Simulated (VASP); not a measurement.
# Pt (Im-3m) in VASP: single point with r2SCAN

Aim: the single point of Pt with r2SCAN.

Program: VASP 6.6.1. These are calculated values, not measurements. Logs are shortened: lines on timing, memory, paths and dates and some standing lists are left out, and cuts for length are marked.

**1. The cell of the first run**

The structure is cubic, space group Im-3m (No. 229). The conventional cell has a = 3.139 Å, b = 3.139 Å, c = 3.139 Å, α = 90.00°, β = 90.00°, γ = 90.00°. Within 3.6 Å of Pt (site symmetry m-3m) lie 14 Pt at 2.72 to 3.14 Å.

This isn't the form of Pt at room conditions, which is fcc.

**2. Single point, r2SCAN**

Input file POSCAR:

```
Pt
1.0
   -1.5694705000      1.5694705000      1.5694705000
    1.5694705000     -1.5694705000      1.5694705000
    1.5694705000      1.5694705000     -1.5694705000
Pt
1
Direct
    0.0000000000      0.0000000000      0.0000000000
```

Input file INCAR.step1:

```
  ALGO = Normal
  EDIFF = 1E-5
  ENCUT = 550
  GGA = PE
  GGA_COMPAT = F
  ISMEAR = 0
  LASPH = T
  LCHARG = F
  LREAL = F
  LWAVE = T
  NBANDS = 11
  NELM = 120
  PREC = Accurate
  SIGMA = 0.1
```

Input file INCAR.step2:

```
  ALGO = Normal
  EDIFF = 1E-6
  ENCUT = 550
  GGA_COMPAT = F
  ISIF = 2
  ISMEAR = 0
  ISTART = 1
  LASPH = T
  LCHARG = F
  LMIXTAU = T
  LREAL = F
  LWAVE = F
  METAGGA = R2SCAN
  NBANDS = 11
  NELM = 120
  PREC = Accurate
  SIGMA = 0.1
```

Input file KPOINTS:

```
k-points
0
Gamma
  18 18 18
```

Potentials or basis: VASP PAW PBE potentials, release 64 (Pt).

The run is started by

```console
$ cat potpaw_PBE.64/Pt/POTCAR > POTCAR
$ cp INCAR.step1 INCAR
$ mpirun -np 1 vasp_std > vasp.out
$ cp INCAR.step2 INCAR
$ mpirun -np 1 vasp_std > vasp.out
```

OUTCAR:

```text
EDIFF = 1E-6
   ENCUT = 550
   ISIF = 2
   ISMEAR = 0
   ISTART = 1
   LASPH = T
   LREAL = F
   METAGGA = R2SCAN
   NELM = 120
   PREC = Accurate

 ion  position               nearest neighbor table
   1  0.000  0.000  0.000-

  LATTYP: Found a body centered cubic cell.
 ALAT       =     3.1389410000

  Lattice vectors:

 A1 = (  -1.5694705000,   1.5694705000,   1.5694705000)
 A2 = (   1.5694705000,  -1.5694705000,   1.5694705000)
 A3 = (   1.5694705000,   1.5694705000,  -1.5694705000)

Analysis of symmetry for initial positions (statically):
=====================================================================
 Subroutine PRICEL returns:
 Original cell was already a primitive cell.

 Routine SETGRP: Setting up the symmetry group for a
 body centered cubic supercell.

 Subroutine GETGRP returns: Found 48 space group operations
 (whereof 48 operations were pure point group operations)
 out of a pool of 48 trial point group operations.

The static configuration has the point symmetry O_h .

Analysis of symmetry for dynamics (positions and initial velocities):
=====================================================================
 Subroutine PRICEL returns:
 Original cell was already a primitive cell.

 Routine SETGRP: Setting up the symmetry group for a
 body centered cubic supercell.

 Subroutine GETGRP returns: Found 48 space group operations
 (whereof 48 operations were pure point group operations)
 out of a pool of 48 trial point group operations.

The dynamic configuration has the point symmetry O_h .

 Subroutine INISYM returns: Found 48 space group operations
 (whereof 48 operations are pure point group operations),
 and found     1 'primitive' translations

----------------------------------------------------------------------------------------

                                     Primitive cell

  volume of cell :      15.4639

  direct lattice vectors                    reciprocal lattice vectors
    -1.569470500  1.569470500  1.569470500     0.000000000  0.318578782  0.318578782
     1.569470500 -1.569470500  1.569470500     0.318578782  0.000000000  0.318578782
     1.569470500  1.569470500 -1.569470500     0.318578782  0.318578782  0.000000000

  length of vectors
     2.718402647  2.718402647  2.718402647     0.450538434  0.450538434  0.450538434

  position of ions in fractional coordinates (direct lattice)
     0.000000000  0.000000000  0.000000000

  ion indices of the primitive-cell ions
   primitive index   ion index
                 1           1

----------------------------------------------------------------------------------------

 KPOINTS: k-points

Automatic generation of k-mesh.
 Grid dimensions read from file:
 generate k-points for:   18   18   18

 Generating k-lattice:

  Cartesian coordinates                     Fractional coordinates (reciprocal lattice)
     0.000000000  0.017698821  0.017698821     0.055555556  0.000000000  0.000000000
     0.017698821  0.000000000  0.017698821     0.000000000  0.055555556  0.000000000
     0.017698821  0.017698821  0.000000000     0.000000000  0.000000000  0.055555556

  Length of vectors
     0.025029913  0.025029913  0.025029913

  Shift w.r.t. Gamma in fractional coordinates (k-lattice)
     0.000000000  0.000000000  0.000000000

 Subroutine IBZKPT returns following result:
 ===========================================

 Found    195 irreducible k-points:

 Following reciprocal coordinates:
            Coordinates               Weight
  0.000000  0.000000  0.000000      1.000000
  0.055556  0.000000  0.000000     12.000000
  0.111111  0.000000  0.000000     12.000000
  0.166667  0.000000  0.000000     12.000000
  0.222222  0.000000  0.000000     12.000000
  0.277778  0.000000  0.000000     12.000000
[... 16 lines left out ...]
  0.333333  0.111111 -0.000000     48.000000
  0.388889  0.111111 -0.000000     48.000000
 [... further k-points ...]
   k-points           NKPTS =    195   k-points in BZ     NKDIM =    195   number of bands    NBANDS=     11
   number of dos      NEDOS =    301   number of ions     NIONS =      1
   total plane-waves  NPLWV =  13824
   dimension x,y,z NGX =    24 NGY =   24 NGZ =   24
   dimension x,y,z NGXF=    48 NGYF=   48 NGZF=   48
   ions per type =               1
   NGX,Y,Z   is equivalent  to a cutoff of  14.68, 14.68, 14.68 a.u.
   NGXF,Y,Z  is equivalent  to a cutoff of  29.35, 29.35, 29.35 a.u.
 SYSTEM =  unknown system
   PREC   = accura    normal or accurate (medium, high low for compatibility)
   ISTART =      1    job   : 0-new  1-cont  2-samecut
   ICHARG =      0    charge: 1-file 2-atom 10-const
   ISPIN  =      1    spin polarized calculation?
   LNONCOLLINEAR =      F non collinear calculations
   LSORBIT =      F    spin-orbit coupling
   LASPH  =      T    aspherical Exc in radial PAW
   ENCUT  =  550.0 eV  40.42 Ry    6.36 a.u.   5.20  5.20  5.20*2*pi/ulx,y,z
   NELM   =    120;   NELMIN=  2; NELMDL=  0     # of ELM steps
   EDIFF  = 0.1E-05   stopping-criterion for ELM
   LREAL  =      F    real-space projection
   EDIFFG = 0.1E-04   stopping-criterion for IOM
   NSW    =      0    number of steps for IOM
   IBRION =     -1    ionic relax: 0-MD 1-quasi-New 2-CG
   NFREE  =      0    steps in history (QN), initial steepest desc. (CG)
   ISIF   =      2    stress and relaxation
   ISYM   =      2    0-nonsym 1-usesym 2-fastsym
   POTIM  = 0.5000    time-step for ionic-motion
   TEBEG  =    0.0;   TEEND  =   0.0 temperature during run
   PSTRESS=    0.0 pullay stress
   NELECT =      10.0000    total number of electrons
   NUPDOWN=      -1.0000    fix difference up-down
   EMIN   =  10.00;   EMAX   =-10.00  energy-range for DOS
   EFERMI =   0.00;   METHOD = LEGACY
   ISMEAR =     0;   SIGMA  =   0.10  broadening in eV -4-tet -1-fermi 0-gaus
   EFERMI_NEDOS =   21; number of points for ismear=-14 and -15
   IALGO  =     38    algorithm
   IMIX   =      4    mixing-type and parameters
     AMIX     =   0.40;   BMIX     =  1.00
     AMIX_MAG =   1.60;   BMIX_MAG =  1.00
  volume/ion in A,a.u.               =      15.46       104.36
  Fermi-wavevector in a.u.,A,eV,Ry     =   1.415691  2.675267 27.268522  2.004180
  Thomas-Fermi vector in A             =   2.537103
   LORBIT       =      0    0 simple, 1 ext, 2 COOP (PROOUT), +10 PAW based schemes
   METAGGA = R2SCAN    functional components
   LHFCALC =     F    Hartree Fock is set to
   AEXX    =    0.0000 exact exchange contribution
   IVDW    =     0    specifies the selected vdW correction
   LEPSILON=     F    determine dielectric tensor
   LRPA    =     F    only Hartree local field effects (RPA)
 non-spin polarized calculation
 Gauss-broadening in eV      SIGMA  =   0.10
  energy-cutoff  :      550.00
  volume of cell :       15.46
 maximum number of plane-waves:       468
 NGX is ok and might be reduce to    24

 number of electron      10.0000001 magnetization

 Free energy of the ion-electron system (eV)
  ---------------------------------------------------
  ext. energy  EPLUGINS =         0.00000000
  ---------------------------------------------------
  free energy    TOTEN  =       -51.41460872 eV

  energy without entropy =      -51.41156089  energy(sigma->0) =      -51.41308481

 E-fermi :  10.3862     XC(G=0): -14.4294

 val. band max:       10.3597363597   @ k =  -0.2778   0.2778   0.2222
 cond. band min:      10.3879564891   @ k =  -0.3889   0.3889   0.2222
 fundamental gap:      0.0282201294
 Fermi energy:        10.3861674104

 k-point     1 :       0.0000    0.0000    0.0000
  band No.  band energies     occupation
      1       0.3739      2.00000
      2       6.6114      2.00000
      3       6.6114      2.00000
      4       6.6114      2.00000
      5       9.1932      2.00000
      6       9.1932      2.00000
      7      28.4287      0.00000
      8      28.4287      0.00000
      9      28.4287      0.00000
     10      39.1232      0.00000
     11      39.1232      0.00000

 k-point     2 :       0.0556    0.0000    0.0000
  band No.  band energies     occupation
      1       0.5080      2.00000
      2       6.5585      2.00000
      3       6.6121      2.00000
      4       6.7196      2.00000
      5       9.1245      2.00000
      6       9.1965      2.00000
      7      28.4938      0.00000
      8      28.5416      0.00000
      9      28.6252      0.00000
     10      37.1140      0.00000
     11      37.6720      0.00000

 k-point     3 :       0.1111    0.0000    0.0000
  band No.  band energies     occupation
      1       0.8985      2.00000
      2       6.4093      2.00000
      3       6.6063      2.00000
      4       7.0391      2.00000
      5       8.9601      2.00000
      6       9.2079      2.00000
      7      28.5999      0.00000
      8      28.7120      0.00000
      9      29.2006      0.00000
     10      35.3905      0.00000
     11      35.7368      0.00000

 k-point     4 :       0.1667    0.0000    0.0000
  band No.  band energies     occupation
      1       1.5043      2.00000
      2       6.1889      2.00000
      3       6.5859      2.00000
      4       7.5546      2.00000
      5       8.8006      2.00000
      6       9.2317      2.00000
      7      28.3465      0.00000
      8      28.4624      0.00000
      9      30.1146      0.00000
     10      34.3082      0.00000
     11      34.4434      0.00000
[... 239 lines left out ...]
 k-point    22 :       0.2778    0.1111   -0.0000
  band No.  band energies     occupation
      1       3.6351      2.00000
      2       5.5140      2.00000
      3       6.8809      2.00000
      4       8.7770      2.00000
      5       9.5212      2.00000
      6      10.6680      0.00007
      7      22.1128      0.00000
      8      25.8029      0.00000
      9      28.5245      0.00000
     10      33.0950      0.00000
     11      36.8499      0.00000

 k-point    23 :       0.3333    0.1111   -0.0000
  band No.  band energies     occupation
      1       3.7286      2.00000
      2       5.3426      2.00000
      3       7.6527      2.00000
      4       8.9581      2.00000
      5       9.6674      2.00000
      6      11.7131      0.00000
      7      19.8043      0.00000
      8      25.0213      0.00000
      9      27.4182      0.00000
     10      34.2683      0.00000
     11      36.6656      0.00000

 k-point    24 :       0.3889    0.1111   -0.0000
  band No.  band energies     occupation
      1       3.7033      2.00000
      2       5.2364      2.00000
      3       8.2930      2.00000
      4       9.0135      2.00000
      5       9.9950      2.00000
      6      12.7085      0.00000
      7      17.8699      0.00000
      8      24.4942      0.00000
      9      26.6395      0.00000
     10      35.1438      0.00000
     11      36.1681      0.00000

 [... further k-points ...]
[... 5 lines left out ...]
  --------------------------------------------------------------------------------------
  -------------------------------------------------------------------------------------
  Total        0.0641500      0.0641500      0.0641500      0.0000000     -0.0000000      0.0000000
  in kB        6.6464161      6.6464161      6.6464161      0.0000000     -0.0000000      0.0000000
  external PRESSURE =       6.6464161 kB  Pullay stress =       0.0000000 kB

 VOLUME and BASIS-vectors are now :
 -----------------------------------------------------------------------------
  energy-cutoff  :      550.00
  volume of cell :       15.46
      direct lattice vectors                 reciprocal lattice vectors
    -1.569470500  1.569470500  1.569470500     0.000000000  0.318578782  0.318578782
     1.569470500 -1.569470500  1.569470500     0.318578782  0.000000000  0.318578782
     1.569470500  1.569470500 -1.569470500     0.318578782  0.318578782  0.000000000

 POSITION                                       TOTAL-FORCE (eV/Angst)
 -----------------------------------------------------------------------------------
      0.00000      0.00000      0.00000        -0.000000      0.000000     -0.000000
 -----------------------------------------------------------------------------------
    total drift:                                0.000000      0.000000     -0.000000

  FREE ENERGIE OF THE ION-ELECTRON SYSTEM (eV)
  ---------------------------------------------------
  free  energy   TOTEN  =       -51.4146087232 eV

  energy  without entropy=      -51.4115608922  energy(sigma->0) =      -51.41308481
```

It took 100 s on 1 thread of Intel Xeon (Emerald Rapids), shared host; peak memory 0.17 GiB.

Results:

- Free energy: -51.4146 eV
- Pressure: 0.7 GPa
- Band gap on the k mesh: zero (bands 5 and 6 overlap by 2.40 eV)

Caveat: the PAW data sets were made with another functional, which shifts forces and pressure a little; spin-orbit coupling is left out, which moves the levels of the heavy elements.

The gap in the log of VASP goes by the Fermi energy; the results here count the filled bands.